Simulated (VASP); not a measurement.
# LiZn12 (a cell with a defect) in VASP: single point with PBE

Aim: the single point of LiZn12 (a cell with a defect) with PBE.

Everything below comes from runs of VASP 6.6.1. Logs are shortened: lines on timing, memory, paths and dates and some standing lists are left out, and cuts for length are marked.

### 1 The cell of the first run

The cell holds a defect, 13 atoms: a = 5.320 Å, b = 7.980 Å, c = 4.937 Å, α = 90.00°, β = 90.00°, γ = 120.00°.

### 2 Single point, PBE

Contents of INCAR:

```
SYSTEM = LiZn12
ALGO = Normal
EDIFF = 1E-6
ENCUT = 650
GGA = PE
GGA_COMPAT = .FALSE.
ISIF = 2
ISMEAR = -1
LASPH = .TRUE.
LCHARG = .FALSE.
LREAL = .FALSE.
LWAVE = .FALSE.
NBANDS = 86
NELM = 120
PREC = Accurate
SIGMA = 0.05
```

Contents of KPOINTS:

```
k-points
0
G
  4 3 3
  0 0 0
```

Contents of POSCAR:

```
LiZn12
1.0
    5.3200000000      0.0000000000      0.0000000000
   -3.9900000000      6.9108830000      0.0000000000
    0.0000000000      0.0000000000      4.9369600000
Zn Li
12 1
Direct
    0.0246758349      0.0725878299     -0.1738237701
    0.2478797251      0.2284616886      0.3703118923
   -0.1518666503      0.2969439650      0.1851153341
    0.0770090106      0.4555187810      0.7266374449
   -0.0689270712      0.6875318248      0.0163175314
    0.1719568259      0.8255379233      0.5510237069
    0.3907472663     -0.0140462514      0.1015712098
    0.6148401150      0.1428532360      0.6480947790
    0.4678602985      0.3888410497     -0.0786356381
    0.7112267946      0.5243337212      0.4595252949
    0.5658160307      0.7593168630     -0.2527701257
    0.7912378115      0.9185601898      0.2882778066
    0.3271096872      0.6071908611      0.2402275894
```

Potentials or basis: VASP PAW PBE potentials, release 64 (Zn, Li_sv).

Command:

```console
cat potpaw_PBE.64/Zn/POTCAR potpaw_PBE.64/Li_sv/POTCAR > POTCAR
mpirun -np 1 vasp_std > vasp.out
```

OUTCAR:

```text
SYSTEM = LiZn12
   EDIFF = 1E-6
   ENCUT = 650
   GGA = PE
   ISIF = 2
   ISMEAR = -1
   LASPH = .TRUE.
   LREAL = .FALSE.
   NELM = 120
   PREC = Accurate

 ion  position               nearest neighbor table
   1  0.025  0.073  0.826-   9 2.49  11 2.50   2 2.56  12 2.59   8 2.66   7 2.73   6 2.81  12 2.93
                             2 2.95   4 2.97   3 2.98   5 3.01   8 3.03
   2  0.248  0.228  0.370-  10 2.45  12 2.48   9 2.53   1 2.56   3 2.61   8 2.74   7 2.75   1 2.95
                             4 2.98   9 2.99
   3  0.848  0.297  0.185-   7 2.49  13 2.53   4 2.58   8 2.60   2 2.61  10 2.64   9 2.79  12 2.92
                             8 2.92   4 2.95   1 2.98   5 3.04
   4  0.077  0.456  0.727-   8 2.51  11 2.52   9 2.58   3 2.58  10 2.63  13 2.72   5 2.74   6 2.87
                             3 2.95   1 2.97   2 2.98
   5  0.931  0.688  0.016-   7 2.45   9 2.47  10 2.52   6 2.59  11 2.64  12 2.67  13 2.72   4 2.74
                             6 2.90   1 3.01  10 3.02   3 3.04
   6  0.172  0.826  0.551-  10 2.47   8 2.50   7 2.54  11 2.59   5 2.59  13 2.74  12 2.80   1 2.81
                             4 2.87   5 2.90   7 2.98
   7  0.391  0.986  0.102-   5 2.45   3 2.49   6 2.54   8 2.55  12 2.61   1 2.73   2 2.75   8 2.96
                            11 2.98   6 2.98
   8  0.615  0.143  0.648-   6 2.50   4 2.51   7 2.55   3 2.60   1 2.66   2 2.74   9 2.80   3 2.92
                             7 2.96  10 2.97  11 2.98  12 2.99   1 3.03
   9  0.468  0.389  0.921-   5 2.47   1 2.49   2 2.53   4 2.58  10 2.58  13 2.72   3 2.79   8 2.80
                            11 2.87  10 2.92   2 2.99
  10  0.711  0.524  0.460-   2 2.45   6 2.47   5 2.52   9 2.58   4 2.63   3 2.64  13 2.67  11 2.75
                             9 2.92   8 2.97   5 3.02
  11  0.566  0.759  0.747-   1 2.50   4 2.52  12 2.58   6 2.59   5 2.64  13 2.73  10 2.75  13 2.79
                             9 2.87  12 2.94   8 2.98   7 2.98
  12  0.791  0.919  0.288-   2 2.48  13 2.49  11 2.58   1 2.59   7 2.61   5 2.67   6 2.80   3 2.92
                             1 2.93  11 2.94   8 2.99
  13  0.327  0.607  0.240-  12 2.49   3 2.53  10 2.67   9 2.72   4 2.72   5 2.72  11 2.73   6 2.74
                            11 2.79

  LATTYP: Found a simple monoclinic cell.
 ALAT       =     5.3200000000
 B/A-ratio  =     0.9280000000
 C/A-ratio  =     1.3228757068
 COS(beta)  =    -0.1889822292

  Lattice vectors:

 A1 = (   5.3200000000,   0.0000000000,   0.0000000000)
 A2 = (   0.0000000000,   0.0000000000,   4.9369600000)
 A3 = (  -1.3300000000,  -6.9108830000,   0.0000000000)

Analysis of symmetry for initial positions (statically):
=====================================================================
 Subroutine PRICEL returns:
 Original cell was already a primitive cell.

 Routine SETGRP: Setting up the symmetry group for a
 simple monoclinic supercell.

 Subroutine GETGRP returns: Found  1 space group operations
 (whereof  1 operations were pure point group operations)
 out of a pool of  4 trial point group operations.

The static configuration has the point symmetry C_1 .

Analysis of symmetry for dynamics (positions and initial velocities):
=====================================================================
 Subroutine PRICEL returns:
 Original cell was already a primitive cell.

 Routine SETGRP: Setting up the symmetry group for a
 simple monoclinic supercell.

 Subroutine GETGRP returns: Found  1 space group operations
 (whereof  1 operations were pure point group operations)
 out of a pool of  4 trial point group operations.

The dynamic configuration has the point symmetry C_1 .

 Subroutine INISYM returns: Found  1 space group operations
 (whereof  1 operations are pure point group operations),
 and found     1 'primitive' translations

----------------------------------------------------------------------------------------

                                     Primitive cell

  volume of cell :     181.5118

  direct lattice vectors                    reciprocal lattice vectors
     5.320000000  0.000000000  0.000000000     0.187969925  0.108524482  0.000000000
    -3.990000000  6.910883000  0.000000000     0.000000000  0.144699310  0.000000000
     0.000000000  0.000000000  4.936960000     0.000000000  0.000000000  0.202553798

  length of vectors
     5.320000000  7.980000241  4.936960000     0.217048971  0.144699310  0.202553798

  position of ions in fractional coordinates (direct lattice)
     0.024675835  0.072587830  0.826176230
     0.247879725  0.228461689  0.370311892
     0.848133350  0.296943965  0.185115334
     0.077009011  0.455518781  0.726637445
     0.931072929  0.687531825  0.016317531
     0.171956826  0.825537923  0.551023707
     0.390747266  0.985953749  0.101571210
     0.614840115  0.142853236  0.648094779
     0.467860298  0.388841050  0.921364362
     0.711226795  0.524333721  0.459525295
     0.565816031  0.759316863  0.747229874
     0.791237811  0.918560190  0.288277807
     0.327109687  0.607190861  0.240227589

  ion indices of the primitive-cell ions
   primitive index   ion index
                 1           1
                 2           2
                 3           3
                 4           4
                 5           5
                 6           6
                 7           7
                 8           8
                 9           9
                10          10
                11          11
                12          12
                13          13

----------------------------------------------------------------------------------------

 KPOINTS: k-points

Automatic generation of k-mesh.
 Grid dimensions read from file:
 generate k-points for:    4    3    3

 Generating k-lattice:

  Cartesian coordinates                     Fractional coordinates (reciprocal lattice)
     0.046992481  0.027131121  0.000000000     0.250000000  0.000000000  0.000000000
     0.000000000  0.048233103  0.000000000     0.000000000  0.333333333  0.000000000
     0.000000000  0.000000000  0.067517933     0.000000000  0.000000000  0.333333333

  Length of vectors
     0.054262243  0.048233103  0.067517933

  Shift w.r.t. Gamma in fractional coordinates (k-lattice)
     0.000000000  0.000000000  0.000000000

 Subroutine IBZKPT returns following result:
 ===========================================

 Found     19 irreducible k-points:

 Following reciprocal coordinates:
            Coordinates               Weight
  0.000000  0.000000  0.000000      1.000000
  0.250000  0.000000  0.000000      2.000000
  0.500000  0.000000  0.000000      1.000000
  0.000000  0.333333  0.000000      2.000000
  0.250000  0.333333  0.000000      2.000000
  0.500000  0.333333  0.000000      2.000000
[... 11 lines left out ...]
 -0.250000  0.333333  0.333333      2.000000
  0.250000 -0.333333  0.333333      2.000000
   k-points           NKPTS =     19   k-points in BZ     NKDIM =     19   number of bands    NBANDS=     86
   number of dos      NEDOS =    301   number of ions     NIONS =     13
   total plane-waves  NPLWV = 141120
   dimension x,y,z NGX =    48 NGY =   70 NGZ =   42
   dimension x,y,z NGXF=    96 NGYF=  140 NGZF=   84
   ions per type =              12   1
   NGX,Y,Z   is equivalent  to a cutoff of  15.00, 14.58, 14.14 a.u.
   NGXF,Y,Z  is equivalent  to a cutoff of  30.00, 29.17, 28.29 a.u.
 SYSTEM =  LiZn12
   PREC   = accura    normal or accurate (medium, high low for compatibility)
   ISTART =      0    job   : 0-new  1-cont  2-samecut
   ICHARG =      2    charge: 1-file 2-atom 10-const
   ISPIN  =      1    spin polarized calculation?
   LNONCOLLINEAR =      F non collinear calculations
   LSORBIT =      F    spin-orbit coupling
   LASPH  =      T    aspherical Exc in radial PAW
   ENCUT  =  650.0 eV  47.77 Ry    6.91 a.u.  11.06 16.59 10.26*2*pi/ulx,y,z
   NELM   =    120;   NELMIN=  2; NELMDL= -5     # of ELM steps
   EDIFF  = 0.1E-05   stopping-criterion for ELM
   LREAL  =      F    real-space projection
   EDIFFG = 0.1E-04   stopping-criterion for IOM
   NSW    =      0    number of steps for IOM
   IBRION =     -1    ionic relax: 0-MD 1-quasi-New 2-CG
   NFREE  =      0    steps in history (QN), initial steepest desc. (CG)
   ISIF   =      2    stress and relaxation
   ISYM   =      2    0-nonsym 1-usesym 2-fastsym
   POTIM  = 0.5000    time-step for ionic-motion
   TEBEG  =    0.0;   TEEND  =   0.0 temperature during run
   PSTRESS=    0.0 pullay stress
   NELECT =     147.0000    total number of electrons
   NUPDOWN=      -1.0000    fix difference up-down
   EMIN   =  10.00;   EMAX   =-10.00  energy-range for DOS
   EFERMI =   0.00;   METHOD = LEGACY
   ISMEAR =    -1;   SIGMA  =   0.05  broadening in eV -4-tet -1-fermi 0-gaus
   EFERMI_NEDOS =   21; number of points for ismear=-14 and -15
   IALGO  =     38    algorithm
   IMIX   =      4    mixing-type and parameters
     AMIX     =   0.40;   BMIX     =  1.00
     AMIX_MAG =   1.60;   BMIX_MAG =  1.00
  volume/ion in A,a.u.               =      13.96        94.22
  Fermi-wavevector in a.u.,A,eV,Ry     =   1.525969  2.883663 31.682269  2.328581
  Thomas-Fermi vector in A             =   2.634067
   LORBIT       =      0    0 simple, 1 ext, 2 COOP (PROOUT), +10 PAW based schemes
   GGA     = PE    functional components
   LHFCALC =     F    Hartree Fock is set to
   AEXX    =    0.0000 exact exchange contribution
   IVDW    =     0    specifies the selected vdW correction
   LEPSILON=     F    determine dielectric tensor
   LRPA    =     F    only Hartree local field effects (RPA)
 non-spin polarized calculation
  energy-cutoff  :      650.00
  volume of cell :      181.51
 maximum number of plane-waves:      6868
 NGX is ok and might be reduce to    48
   NGX = 23   NGY = 33   NGZ = 21

 number of electron     146.9999985 magnetization

 Free energy of the ion-electron system (eV)
  ---------------------------------------------------
  ext. energy  EPLUGINS =         0.00000000
  ---------------------------------------------------
  free energy    TOTEN  =       -14.71196078 eV

  energy without entropy =      -14.68859695  energy(sigma->0) =      -14.70027887

 E-fermi :   3.5193     XC(G=0): -11.7133

 val. band max:        3.4985850683   @ k =  -0.2500   0.3333   0.3333
 cond. band min:       3.5830676343   @ k =   0.2500   0.0000   0.0000
 fundamental gap:      0.0844825660
 Fermi energy:         3.5193353842

 k-point     1 :       0.0000    0.0000    0.0000
  band No.  band energies     occupation
      1     -42.5362      2.00000
      2      -7.1970      2.00000
      3      -5.0501      2.00000
      4      -5.0224      2.00000
      5      -4.9930      2.00000
      6      -4.9848      2.00000
[... 77 lines left out ...]
     84       7.2314      0.00000
     85       7.3943      0.00000

 k-point     2 :       0.2500    0.0000    0.0000
  band No.  band energies     occupation
      1     -42.5362      2.00000
      2      -6.7643      2.00000
      3      -5.3519      2.00000
      4      -5.1444      2.00000
      5      -5.0862      2.00000
      6      -4.9244      2.00000
[... 1485 lines left out ...]
     84       9.0536      0.00000
     85       9.1409      0.00000

 k-point    19 :       0.2500   -0.3333    0.3333
  band No.  band energies     occupation
      1     -42.5362      2.00000
      2      -6.1822      2.00000
      3      -5.2575      2.00000
      4      -5.0821      2.00000
      5      -5.0369      2.00000
      6      -4.9744      2.00000
[... 77 lines left out ...]
     84       9.0369      0.00000
     85       9.2115      0.00000
 [bands above 85 left out]

------------------------ aborting loop because EDIFF is reached ----------------------------------------

  FORCE on cell =-STRESS in cart. coord.  units (eV):
  Direction    XX          YY          ZZ          XY          YZ          ZX
  --------------------------------------------------------------------------------------
  -------------------------------------------------------------------------------------
  Total       11.9697074      9.6598612      6.2613928      4.7511020     -1.6398520     -0.2759371
  in kB      105.6548252     85.2661569     55.2683816     41.9372699    -14.4747292     -2.4356555
  external PRESSURE =      82.0631212 kB  Pullay stress =       0.0000000 kB

 VOLUME and BASIS-vectors are now :
 -----------------------------------------------------------------------------
  energy-cutoff  :      650.00
  volume of cell :      181.51
      direct lattice vectors                 reciprocal lattice vectors
     5.320000000  0.000000000  0.000000000     0.187969925  0.108524482  0.000000000
    -3.990000000  6.910883000  0.000000000     0.000000000  0.144699310  0.000000000
     0.000000000  0.000000000  4.936960000     0.000000000  0.000000000  0.202553798

 POSITION                                       TOTAL-FORCE (eV/Angst)
 -----------------------------------------------------------------------------------
     -0.15835      0.50165      4.07880         0.020168     -0.069172      0.108648
      0.40716      1.57887      1.82821        -0.050120     -0.009097      0.088424
      3.32726      2.05214      0.91391         0.119335      0.056065     -0.150904
     -1.40783      3.14804      3.58738         0.013176      0.088254     -0.162827
      2.21006      4.75145      0.08056         0.065413     -0.014406     -0.016996
     -2.37909      5.70520      2.72038        -0.033169      0.058256     -0.033021
     -1.85518      6.81381      0.50145         0.072668      0.021033     -0.062586
      2.70097      0.98724      3.19962        -0.021203      0.064097     -0.131228
      0.93754      2.68724      4.54874         0.057266     -0.051270      0.059651
      1.69163      3.62361      2.26866        -0.056758      0.035066      0.026486
     -0.01953      5.24755      3.68904        -0.014070     -0.096354      0.183851
      0.54433      6.34806      1.42322        -0.071991     -0.038396      0.143189
     -0.68247      4.19622      1.18599        -0.100713     -0.044076     -0.052689
 -----------------------------------------------------------------------------------
    total drift:                                0.000683      0.000042     -0.002797

  FREE ENERGIE OF THE ION-ELECTRON SYSTEM (eV)
  ---------------------------------------------------
  free  energy   TOTEN  =       -14.7119607804 eV

  energy  without entropy=      -14.6885969506  energy(sigma->0) =      -14.70027887
```

Run time: 18 min. Hardware: 1 thread of Intel Xeon 8259CL, shared host; peak memory 0.53 GiB.

What came out:

| Property | Result |
| --- | --- |
| Free energy | -14.7120 eV |
| Pressure | 8.2 GPa |
| Largest force | 0.208 eV/Å |
| Band gap on the k mesh | zero (an odd number of electrons rules out a gap without spin polarisation) |

Forces in eV/Å, atoms in the order of the input:
```
Zn   0.020 -0.069  0.109
Zn  -0.050 -0.009  0.088
Zn   0.119  0.056 -0.151
Zn   0.013  0.088 -0.163
Zn   0.065 -0.014 -0.017
Zn  -0.033  0.058 -0.033
Zn   0.073  0.021 -0.063
Zn  -0.021  0.064 -0.131
Zn   0.057 -0.051  0.060
Zn  -0.057  0.035  0.026
Zn  -0.014 -0.096  0.184
Zn  -0.072 -0.038  0.143
Li  -0.101 -0.044 -0.053
```

Stress tensor (GPa, compression positive):
```
10.57  4.19 -0.24
 4.19  8.53 -1.45
-0.24 -1.45  5.53
```

Levels at points of the mesh, in eV from the Fermi level:
```csv
k point,band 72,band 73,band 74,band 75,band 76,band 77
"(0.00, 0.00, 0.00)",-0.58,-0.37,-0.28,0.54,0.79,1.68
"(0.50, 0.00, 0.00)",-1.54,-0.86,-0.60,-0.16,-0.12,0.86
```

Caveat: the k points lie up to 0.42 Å⁻¹ apart, too coarse for converged energies and pressures of a metal.
